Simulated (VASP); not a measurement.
# In3Sb2As (Amm2) in VASP: single point with PBE

Aim: the single point of In3Sb2As with PBE.

All numbers are computed with VASP 6.6.1; they aren't measurements. Logs are shortened: lines on timing, memory, paths and dates and some standing lists are left out, and cuts for length are marked.

## 1. The cell of the first run

Symmetry: Amm2, No. 38, orthorhombic system. Conventional cell: a = 5.367 Å, b = 6.511 Å, c = 10.682 Å, α = 90.00°, β = 90.00°, γ = 90.00°. Within 4.0 Å of In (site symmetry m) lie 4 In at 3.04 to 3.32 Å and 2 As at 3.13 Å and 2 Sb at 3.32 Å. In (site symmetry mm2) has 4 In at 3.04 to 3.22 Å and 4 Sb at 3.26 Å and 2 As at 4.05 Å within 4.1 Å. Sb (site symmetry m) has 2 As at 2.74 to 3.54 Å and 2 Sb at 3.23 to 3.28 Å and 4 In at 3.26 to 3.32 Å within 3.6 Å. As (site symmetry mm2) has 4 Sb at 2.74 to 3.54 Å and 4 In at 3.13 Å within 3.6 Å.

The cell was generated, and may not be a known phase.

## 2. Single point, PBE

INCAR reads:

```
SYSTEM = In3Sb2As
ALGO = Normal ; EDIFF = 1E-7
ENCUT = 520 ; GGA = PE
ISIF = 2 ; ISMEAR = 0
LASPH = .True. ; LCHARG = .True.
LELF = .True. ; LREAL = .False.
LVHAR = .True. ; LWAVE = .False.
NBANDS = 36 ; NELM = 80
PREC = Accurate ; SIGMA = 0.1
```

KPOINTS reads:

```
k-points
0
Gamma
  6 6 6
  0 0 0
```

POSCAR reads:

```
In3Sb2As
1.0
    5.3670133490      0.0000000000      0.0000000000
    0.0000000000      3.2555404740      5.3411394401
    0.0000000000     -3.2555404740      5.3411394401
In Sb As
3 2 1
Direct
    0.0000000000      0.1431935093      0.6330256040
    0.0000000000      0.6330256040      0.1431935093
    0.0000000000      0.1263641006      0.1263641006
    0.5000000000      0.4573207495      0.9529441054
    0.5000000000      0.9529441054      0.4573207495
    0.5000000000      0.4105395411      0.4105395411
```

Potentials or basis: VASP PAW PBE potentials, release 64 (In_d, Sb, As).

Command:

```
cat potpaw_PBE.64/In_d/POTCAR potpaw_PBE.64/Sb/POTCAR potpaw_PBE.64/As/POTCAR > POTCAR
mpirun -np 1 vasp_std > vasp.out
```

OUTCAR:

```text
SYSTEM = In3Sb2As
   EDIFF = 1E-7
   ENCUT = 520
   GGA = PE
   ISIF = 2
   ISMEAR = 0
   LASPH = .True.
   LREAL = .False.
   NELM = 80
   PREC = Accurate

 ion  position               nearest neighbor table
   1  0.000  0.143  0.633-   3 3.04   6 3.13   6 3.13   2 3.19   3 3.22   5 3.32   5 3.32   2 3.32

   2  0.000  0.633  0.143-   3 3.04   6 3.13   6 3.13   1 3.19   3 3.22   4 3.32   4 3.32   1 3.32

   3  0.000  0.126  0.126-   1 3.04   2 3.04   2 3.22   1 3.22   4 3.26   5 3.26   4 3.26   5 3.26

   4  0.500  0.457  0.953-   6 2.74   5 3.23   3 3.26   3 3.26   5 3.28   2 3.32   2 3.32
   5  0.500  0.953  0.457-   6 2.74   4 3.23   3 3.26   3 3.26   4 3.28   1 3.32   1 3.32
   6  0.500  0.411  0.411-   4 2.74   5 2.74   1 3.13   2 3.13   1 3.13   2 3.13

  LATTYP: Found a base centered orthorhombic cell.
 ALAT       =     6.5110809480
 B/A-ratio  =     1.6406306365
 C/A-ratio  =     0.8242891452

  Lattice vectors:

 A1 = (   0.0000000000,   3.2555404740,  -5.3411394401)
 A2 = (   0.0000000000,   3.2555404740,   5.3411394401)
 A3 = (   5.3670133490,   0.0000000000,   0.0000000000)

Analysis of symmetry for initial positions (statically):
=====================================================================
 Subroutine PRICEL returns:
 Original cell was already a primitive cell.

 Routine SETGRP: Setting up the symmetry group for a
 base centered orthorhombic supercell.

 Subroutine GETGRP returns: Found  4 space group operations
 (whereof  4 operations were pure point group operations)
 out of a pool of  8 trial point group operations.

The static configuration has the point symmetry C_2v.

Analysis of symmetry for dynamics (positions and initial velocities):
=====================================================================
 Subroutine PRICEL returns:
 Original cell was already a primitive cell.

 Routine SETGRP: Setting up the symmetry group for a
 base centered orthorhombic supercell.

 Subroutine GETGRP returns: Found  4 space group operations
 (whereof  4 operations were pure point group operations)
 out of a pool of  8 trial point group operations.

The dynamic configuration has the point symmetry C_2v.

 Subroutine INISYM returns: Found  4 space group operations
 (whereof  4 operations are pure point group operations),
 and found     1 'primitive' translations

----------------------------------------------------------------------------------------

                                     Primitive cell

  volume of cell :     186.6464

  direct lattice vectors                    reciprocal lattice vectors
     5.367013349  0.000000000  0.000000000     0.186323367  0.000000000  0.000000000
     0.000000000  3.255540474  5.341139440     0.000000000  0.153584329  0.093612984
     0.000000000 -3.255540474  5.341139440     0.000000000 -0.153584329  0.093612984

  length of vectors
     5.367013349  6.255103060  6.255103060     0.186323367  0.179865330  0.179865330

  position of ions in fractional coordinates (direct lattice)
     0.000000000  0.143193509  0.633025604
     0.000000000  0.633025604  0.143193509
     0.000000000  0.126364101  0.126364101
     0.500000000  0.457320749  0.952944105
     0.500000000  0.952944105  0.457320749
     0.500000000  0.410539541  0.410539541

  ion indices of the primitive-cell ions
   primitive index   ion index
                 1           1
                 2           2
                 3           3
                 4           4
                 5           5
                 6           6

----------------------------------------------------------------------------------------

 KPOINTS: k-points

Automatic generation of k-mesh.
 Grid dimensions read from file:
 generate k-points for:    6    6    6

 Generating k-lattice:

  Cartesian coordinates                     Fractional coordinates (reciprocal lattice)
     0.031053895  0.000000000  0.000000000     0.166666667  0.000000000  0.000000000
     0.000000000  0.025597388  0.015602164     0.000000000  0.166666667  0.000000000
     0.000000000 -0.025597388  0.015602164     0.000000000  0.000000000  0.166666667

  Length of vectors
     0.031053895  0.029977555  0.029977555

  Shift w.r.t. Gamma in fractional coordinates (k-lattice)
     0.000000000  0.000000000  0.000000000

 Subroutine IBZKPT returns following result:
 ===========================================

 Found     52 irreducible k-points:

 Following reciprocal coordinates:
            Coordinates               Weight
  0.000000  0.000000  0.000000      1.000000
  0.166667  0.000000  0.000000      2.000000
  0.333333  0.000000  0.000000      2.000000
  0.500000  0.000000  0.000000      1.000000
  0.000000  0.166667  0.000000      4.000000
  0.166667  0.166667  0.000000      8.000000
[... 16 lines left out ...]
  0.333333  0.333333  0.166667      8.000000
  0.500000  0.333333  0.166667      4.000000
 [... further k-points ...]
   k-points           NKPTS =     52   k-points in BZ     NKDIM =     52   number of bands    NBANDS=     36
   number of dos      NEDOS =    301   number of ions     NIONS =      6
   total plane-waves  NPLWV =  92160
   dimension x,y,z NGX =    40 NGY =   48 NGZ =   48
   dimension x,y,z NGXF=    80 NGYF=   96 NGZF=   96
   ions per type =               3   2   1
   NGX,Y,Z   is equivalent  to a cutoff of  12.39, 12.76, 12.76 a.u.
   NGXF,Y,Z  is equivalent  to a cutoff of  24.78, 25.51, 25.51 a.u.
 SYSTEM =  In3Sb2As
   PREC   = accura    normal or accurate (medium, high low for compatibility)
   ISTART =      0    job   : 0-new  1-cont  2-samecut
   ICHARG =      2    charge: 1-file 2-atom 10-const
   ISPIN  =      1    spin polarized calculation?
   LNONCOLLINEAR =      F non collinear calculations
   LSORBIT =      F    spin-orbit coupling
   LASPH  =      T    aspherical Exc in radial PAW
   ENCUT  =  520.0 eV  38.22 Ry    6.18 a.u.   9.98 11.63 11.63*2*pi/ulx,y,z
   NELM   =     80;   NELMIN=  2; NELMDL= -5     # of ELM steps
   EDIFF  = 0.1E-06   stopping-criterion for ELM
   LREAL  =      F    real-space projection
   EDIFFG = 0.1E-05   stopping-criterion for IOM
   NSW    =      0    number of steps for IOM
   IBRION =     -1    ionic relax: 0-MD 1-quasi-New 2-CG
   NFREE  =      0    steps in history (QN), initial steepest desc. (CG)
   ISIF   =      2    stress and relaxation
   ISYM   =      2    0-nonsym 1-usesym 2-fastsym
   POTIM  = 0.5000    time-step for ionic-motion
   TEBEG  =    0.0;   TEEND  =   0.0 temperature during run
   PSTRESS=    0.0 pullay stress
   NELECT =      54.0000    total number of electrons
   NUPDOWN=      -1.0000    fix difference up-down
   EMIN   =  10.00;   EMAX   =-10.00  energy-range for DOS
   EFERMI =   0.00;   METHOD = LEGACY
   ISMEAR =     0;   SIGMA  =   0.10  broadening in eV -4-tet -1-fermi 0-gaus
   EFERMI_NEDOS =   21; number of points for ismear=-14 and -15
   IALGO  =     38    algorithm
   IMIX   =      4    mixing-type and parameters
     AMIX     =   0.40;   BMIX     =  1.00
     AMIX_MAG =   1.60;   BMIX_MAG =  1.00
  volume/ion in A,a.u.               =      31.11       209.93
  Fermi-wavevector in a.u.,A,eV,Ry     =   1.082762  2.046123 15.951099  1.172373
  Thomas-Fermi vector in A             =   2.218811
   LORBIT       =      0    0 simple, 1 ext, 2 COOP (PROOUT), +10 PAW based schemes
   GGA     = PE    functional components
   LHFCALC =     F    Hartree Fock is set to
   AEXX    =    0.0000 exact exchange contribution
   IVDW    =     0    specifies the selected vdW correction
   LEPSILON=     F    determine dielectric tensor
   LRPA    =     F    only Hartree local field effects (RPA)
 non-spin polarized calculation
 Gauss-broadening in eV      SIGMA  =   0.10
  energy-cutoff  :      520.00
  volume of cell :      186.65
 maximum number of plane-waves:      5048
 NGX is ok and might be reduce to    40

 number of electron      53.9999999 magnetization

 Free energy of the ion-electron system (eV)
  ---------------------------------------------------
  ext. energy  EPLUGINS =         0.00000000
  ---------------------------------------------------
  free energy    TOTEN  =       -19.83408106 eV

  energy without entropy =      -19.82120225  energy(sigma->0) =      -19.82764166

 E-fermi :   5.4753     XC(G=0):  -9.1128

 val. band max:        5.4672327807   @ k =   0.3333   0.3333   0.3333
 cond. band min:       5.4816547115   @ k =   0.1667   0.3333   0.3333
 fundamental gap:      0.0144219307
 Fermi energy:         5.4753012605

 k-point     1 :       0.0000    0.0000    0.0000
  band No.  band energies     occupation
      1      -9.3425      2.00000
      2      -9.3060      2.00000
      3      -9.2214      2.00000
      4      -9.1641      2.00000
      5      -9.1081      2.00000
      6      -9.0971      2.00000
[... 28 lines left out ...]
     35       9.4368      0.00000
     36       9.8937      0.00000

 k-point     2 :       0.1667    0.0000    0.0000
  band No.  band energies     occupation
      1      -9.3410      2.00000
      2      -9.3058      2.00000
      3      -9.2213      2.00000
      4      -9.1721      2.00000
      5      -9.1010      2.00000
      6      -9.1004      2.00000
[... 28 lines left out ...]
     35       9.6067      0.00000
     36       9.9214      0.00000

 k-point     3 :       0.3333    0.0000    0.0000
  band No.  band energies     occupation
      1      -9.3381      2.00000
      2      -9.3056      2.00000
      3      -9.2210      2.00000
      4      -9.1851      2.00000
      5      -9.1068      2.00000
      6      -9.0896      2.00000
[... 28 lines left out ...]
     35       9.6891      0.00000
     36      10.7180      0.00000

 k-point     4 :       0.5000    0.0000    0.0000
  band No.  band energies     occupation
      1      -9.3366      2.00000
      2      -9.3054      2.00000
      3      -9.2208      2.00000
      4      -9.1907      2.00000
      5      -9.1100      2.00000
      6      -9.0843      2.00000
[... 28 lines left out ...]
     35       9.8963      0.00000
     36      10.5407      0.00000

 k-point     5 :       0.0000    0.1667    0.0000
  band No.  band energies     occupation
      1      -9.3253      2.00000
      2      -9.2869      2.00000
      3      -9.1987      2.00000
      4      -9.1533      2.00000
      5      -9.1004      2.00000
      6      -9.0924      2.00000
[... 655 lines left out ...]
 k-point    22 :       0.1667    0.3333    0.1667
  band No.  band energies     occupation
      1      -9.2824      2.00000
      2      -9.2272      2.00000
      3      -9.1709      2.00000
      4      -9.1355      2.00000
      5      -9.0819      2.00000
      6      -9.0760      2.00000
[... 28 lines left out ...]
     35       9.5193      0.00000
     36       9.9030      0.00000

 k-point    23 :       0.3333    0.3333    0.1667
  band No.  band energies     occupation
      1      -9.2802      2.00000
      2      -9.2260      2.00000
      3      -9.1699      2.00000
      4      -9.1468      2.00000
      5      -9.0856      2.00000
      6      -9.0697      2.00000
[... 28 lines left out ...]
     35       9.6681      0.00000
     36      10.2123      0.00000

 k-point    24 :       0.5000    0.3333    0.1667
  band No.  band energies     occupation
      1      -9.2792      2.00000
      2      -9.2253      2.00000
      3      -9.1694      2.00000
      4      -9.1519      2.00000
      5      -9.0886      2.00000
      6      -9.0656      2.00000
[... 28 lines left out ...]
     35       9.8552      0.00000
     36      10.4278      0.00000

 [... further k-points ...]
[... 5 lines left out ...]
  --------------------------------------------------------------------------------------
  -------------------------------------------------------------------------------------
  Total       -0.0143806     -0.0647817      0.0137858      0.0000000      0.0000000      0.0000000
  in kB       -0.1234437     -0.5560879      0.1183375      0.0000000      0.0000000      0.0000000
  external PRESSURE =      -0.1870647 kB  Pullay stress =       0.0000000 kB

 VOLUME and BASIS-vectors are now :
 -----------------------------------------------------------------------------
  energy-cutoff  :      520.00
  volume of cell :      186.65
      direct lattice vectors                 reciprocal lattice vectors
     5.367013349  0.000000000  0.000000000     0.186323367  0.000000000  0.000000000
     0.000000000  3.255540474  5.341139440     0.000000000  0.153584329  0.093612984
     0.000000000 -3.255540474  5.341139440     0.000000000 -0.153584329  0.093612984

 POSITION                                       TOTAL-FORCE (eV/Angst)
 -----------------------------------------------------------------------------------
      0.00000     -1.59467      4.14589         0.000000      0.003814     -0.005027
      0.00000      1.59467      4.14589         0.000000     -0.003814     -0.005027
      0.00000      0.00000      1.34986         0.000000      0.000000     -0.002146
      2.68351     -1.61352      7.53242         0.000000      0.011285     -0.008452
      2.68351      1.61352      7.53242         0.000000     -0.011285     -0.008452
      2.68351      0.00000      4.38550         0.000000      0.000000      0.029103
 -----------------------------------------------------------------------------------
    total drift:                               -0.000000     -0.000000     -0.001975

  FREE ENERGIE OF THE ION-ELECTRON SYSTEM (eV)
  ---------------------------------------------------
  free  energy   TOTEN  =       -19.8340810594 eV

  energy  without entropy=      -19.8212022526  energy(sigma->0) =      -19.82764166
```

It took 4 min on 1 thread of Intel Xeon Platinum 8488C (Sapphire Rapids), shared host; peak memory 0.5 GiB.

What came out:

```
Free energy            : -19.8341 eV
Pressure               : 0.0 GPa
Largest force          : 0.029 eV/Å
Band gap on the k mesh : zero (bands 27 and 28 overlap by 1.27 eV)
```

Forces in eV/Å, atoms in the order of the input:
```
In   0.000  0.004 -0.005
In   0.000 -0.004 -0.005
In   0.000  0.000 -0.002
Sb   0.000  0.011 -0.008
Sb   0.000 -0.011 -0.008
As   0.000  0.000  0.029
```

Caveat: spin-orbit coupling is left out, which moves the levels of the heavy elements.
